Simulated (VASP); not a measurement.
Set up this calculation in VASP 6.6.1, as the native input.

```yaml
Task: single point
Functional: r2SCAN
Potentials_or_basis: VASP PAW PBE potentials, release 64 (Lu)
Cutoff: 520 eV
k_mesh: 14 × 14 × 8
Occupations: gaussian, width 0.05 eV
Spin: no spin polarisation
Dipole_correction: no
Further_INCAR_settings: ALGO = Normal; EDIFF = 1e-07; NBANDS = 32
```

Lu:

```
Lu
1.0
     3.50280    0.00000    0.00000
    -1.75140    3.03352    0.00000
     0.00000    0.00000    5.45170
Lu
2
Direct
  0.33333 0.66667 0.75000
  0.66667 0.33333 0.25000
```

One way to write it, as run:

POSCAR

```
Lu
1.0
    3.5028016555      0.0000000000      0.0000000000
   -1.7514008278      3.0335152181      0.0000000000
    0.0000000000      0.0000000000      5.4516965674
Lu
2
Direct
    0.3333333333      0.6666666667      0.7500000000
    0.6666666667      0.3333333333      0.2500000000
```

INCAR.step1

```
SYSTEM = Lu
PREC     = Accurate       ! precision mode
ENCUT    = 520            ! plane-wave cutoff, eV
ISMEAR   = 0              ! smearing method
SIGMA    = 0.05           ! smearing width, eV
LREAL    = .False.        ! projectors in reciprocal space
LASPH    = .True.         ! aspherical terms in the spheres
NELM     = 100            ! most SCF steps
NBANDS   = 32             ! bands
GGA      = PE             ! functional
ALGO     = Normal         ! electronic algorithm
EDIFF    = 1E-4           ! SCF threshold, eV
LWAVE    = .True.         ! write WAVECAR
LCHARG   = .False.        ! write CHGCAR
```

INCAR.step2

```
SYSTEM = Lu
PREC     = Accurate       ! precision mode
ENCUT    = 520            ! plane-wave cutoff, eV
EDIFF    = 1E-7           ! SCF threshold, eV
ISMEAR   = 0              ! smearing method
SIGMA    = 0.05           ! smearing width, eV
LREAL    = .False.        ! projectors in reciprocal space
LASPH    = .True.         ! aspherical terms in the spheres
NELM     = 100            ! most SCF steps
ALGO     = Normal         ! electronic algorithm
ISIF     = 2              ! what is computed and relaxed
LWAVE    = .False.        ! write WAVECAR
LCHARG   = .True.         ! write CHGCAR
METAGGA  = R2SCAN         ! meta-GGA
LMIXTAU  = .True.       
LELF     = .True.         ! ELF
LVHAR    = .True.       
NBANDS   = 32             ! bands
ISTART   = 1
```

KPOINTS

```
regular mesh
0
Gamma
  14 14 8
  0 0 0
```

Potentials or basis: VASP PAW PBE potentials, release 64 (Lu).

The run is started by

```console
$ cat potpaw_PBE.64/Lu/POTCAR > POTCAR
$ cp INCAR.step1 INCAR
$ mpirun -np 1 vasp_std > vasp.out
$ cp INCAR.step2 INCAR
$ mpirun -np 1 vasp_std > vasp.out
```

Results of the run:

```json
{
  "Pressure": "0.4 GPa",
  "Band gap on the k mesh": "zero (bands 25 and 26 overlap by 2.02 eV)"
}
```

Caveat: the PAW data sets were made with another functional, which shifts forces and pressure a little; spin-orbit coupling is left out, which moves the levels of the heavy elements.

Wall time 15 min on 1 thread of Intel(R) Xeon(R) Platinum 8259CL CPU @ 2.50GHz (Skylake/Cascade Lake), on a shared host, peak memory 0.32 GiB.
